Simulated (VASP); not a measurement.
A run of VASP 6.6.1 is set up as follows.

The input INCAR:

```
SYSTEM = Si
PREC = Accurate
ENCUT = 400
EDIFF = 1E-8
ISMEAR = -1
SIGMA = 0.08
LREAL = .False.
LASPH = .True.
NELM = 120
ALGO = Normal
ISIF = 2
LWAVE = .False.
LCHARG = .False.
LEFG = .True.
NBANDS = 11
GGA_COMPAT = .False.
```

File KPOINTS:

```
regular mesh
0
Gamma
  12 12 12
  0 0 0
```

The input POSCAR:

```
Si
1.0
    0.0000000000      2.7154700000      2.7426247000
    2.7154700000      0.0000000000      2.7426247000
    2.7154700000      2.7154700000      0.0000000000
Si
2
Direct
    0.5000000000      0.5000000000      0.5000000000
    0.7500000000      0.7500000000      0.7500000000
```

Potentials or basis: VASP PAW LDA potentials, release 64 (Si).

Run with:

```sh
$ cat potpaw_LDA.64/Si/POTCAR > POTCAR
$ mpirun -np 1 vasp_std > vasp.out
```

Question: Estimate the band gap on the k mesh.

Answer: 0.43 eV (least direct gap 2.49 eV).

Question: Predict the pressure.

Answer: -2.3 GPa.

Stress tensor (GPa, compression positive):
```
-2.02  0.00  0.00
 0.00 -2.02  0.00
 0.00  0.00 -2.99
```

Caveat: the cell differs from its parent crystal (zz strain of +1 %); without QUAD_EFG the Cq values of the log hold for a quadrupole moment of 1 mb, not for the nuclei. A k mesh can miss the band edges.

Cost: the VASP run behind this (2 atoms in its input) took 40 s of wall time on one MPI rank of Intel Xeon 8481C. The host was shared, so the time is rough.
